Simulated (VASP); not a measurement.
## WS2: single point with r2SCAN

WS2:

```xyz
42
Lattice="7.9540 -2.7554 0.0000 -6.3632 -5.5107 0.0000 0.0000 0.0000 -13.0674" Properties=species:S:1:pos:R:3 pbc="T T T"
W    -3.1816   -3.6738   -9.8005
W     0.0000   -3.6738   -9.8005
W     6.3632   -3.6738   -9.8005
W     3.1816   -3.6738   -9.8005
W     1.5908   -0.9185   -9.8005
W     1.5908   -6.4292   -9.8005
W    -1.5908   -6.4292   -9.8005
W    -1.5908   -4.5923   -3.2668
W     1.5908   -4.5923   -3.2668
W     0.0000   -1.8369   -3.2668
W     4.7724   -4.5923   -3.2668
W     3.1816   -1.8369   -3.2668
W    -4.7724   -4.5923   -3.2668
W     0.0000   -7.3476   -3.2668
S    -3.1816   -3.6738   -4.8263
S     0.0000   -3.6738   -4.8263
S     6.3632   -3.6738   -4.8263
S     3.1816   -3.6738   -4.8263
S     1.5908   -0.9185   -4.8263
S     1.5908   -6.4292   -4.8263
S    -1.5908   -6.4292   -4.8263
S    -1.5908   -4.5923  -11.3600
S     1.5908   -4.5923  -11.3600
S     0.0000   -1.8369  -11.3600
S     4.7724   -4.5923  -11.3600
S     3.1816   -1.8369  -11.3600
S    -4.7724   -4.5923  -11.3600
S     0.0000   -7.3476  -11.3600
S    -3.1816   -3.6738   -1.7074
S     0.0000   -3.6738   -1.7074
S     6.3632   -3.6738   -1.7074
S     3.1816   -3.6738   -1.7074
S     1.5908   -0.9185   -1.7074
S     1.5908   -6.4292   -1.7074
S    -1.5908   -6.4292   -1.7074
S    -1.5908   -4.5923   -8.2410
S     1.5908   -4.5923   -8.2410
S     0.0000   -1.8369   -8.2410
S     4.7724   -4.5923   -8.2410
S     3.1816   -1.8369   -8.2410
S    -4.7724   -4.5923   -8.2410
S     0.0000   -7.3476   -8.2410
```

```
Program                : VASP 6.6.1
Task                   : single point
Functional             : r2SCAN
Potentials or basis    : VASP PAW PBE potentials, release 64 (W_sv, S)
Cutoff                 : 520 eV
k mesh                 : 2 × 2 × 2
Occupations            : gaussian, width 0.01 eV
Spin                   : no spin polarisation
Dipole correction      : no
Further INCAR settings : LREAL = Auto; ALGO = Normal; EDIFF = 1e-07; NBANDS = 209
```

```json
{
  "Pressure": "0.2 GPa",
  "Largest force": "0.023 eV/Å",
  "Band gap on the k mesh": "1.70 eV"
}
```

Forces on the atoms (eV/Å):
```
W    0.000  0.000  0.000
W    0.000  0.000  0.000
W    0.000  0.000  0.000
W    0.000  0.000  0.000
W    0.000  0.000  0.000
W    0.000  0.000  0.000
W    0.000  0.000  0.000
W    0.000  0.000  0.000
W    0.000  0.000  0.000
W    0.000  0.000  0.000
W    0.000  0.000  0.000
W    0.000  0.000  0.000
W    0.000  0.000  0.000
W    0.000  0.000  0.000
S    0.000  0.000 -0.023
S    0.000  0.000 -0.023
S    0.000  0.000 -0.023
S    0.000  0.000 -0.023
S    0.000  0.000 -0.023
S    0.000  0.000 -0.023
S    0.000  0.000 -0.023
S    0.000  0.000 -0.023
S    0.000  0.000 -0.023
S    0.000  0.000 -0.023
S    0.000  0.000 -0.023
S    0.000  0.000 -0.023
S    0.000  0.000 -0.023
S    0.000  0.000 -0.023
S    0.000  0.000  0.023
S    0.000  0.000  0.023
S    0.000  0.000  0.023
S    0.000  0.000  0.023
S    0.000  0.000  0.023
S    0.000  0.000  0.023
S    0.000  0.000  0.023
S    0.000  0.000  0.023
S    0.000  0.000  0.023
S    0.000  0.000  0.023
S    0.000  0.000  0.023
S    0.000  0.000  0.023
S    0.000  0.000  0.023
S    0.000  0.000  0.023
```

Stress tensor (GPa, compression positive):
```
0.22 0.00 0.00
0.00 0.22 0.00
0.00 0.00 0.11
```

Levels at points of the mesh, in eV from the valence-band top:
| k point | band 179 | band 180 | band 181 | band 182 | band 183 | band 184 | band 185 | band 186 |
| --- | --- | --- | --- | --- | --- | --- | --- | --- |
| (0.00, 0.00, 0.00) | -1.38 | -1.38 | -0.91 | 0.00 | 1.70 | 1.70 | 1.70 | 1.70 |
| (0.50, 0.00, 0.00) | -0.87 | -0.87 | -0.85 | -0.85 | 1.71 | 1.71 | 1.71 | 1.71 |
| (0.00, 0.00, 0.50) | -1.40 | -1.40 | -0.31 | -0.31 | 1.97 | 1.97 | 1.97 | 1.97 |
| (0.50, 0.00, 0.50) | -0.90 | -0.90 | -0.90 | -0.90 | 1.92 | 1.92 | 1.92 | 1.92 |

Wall time 26 min on 4 MPI ranks on Intel(R) Xeon(R) Platinum 8275CL CPU @ 3.00GHz (Skylake/Cascade Lake), with other jobs on the host, peak memory 0.68 GiB a rank.

Caveat: the k points lie up to 0.43 Å⁻¹ apart; the PAW data sets were made with another functional, which shifts forces and pressure a little; spin-orbit coupling is left out, which moves the levels of the heavy elements. A k mesh can miss the band edges.
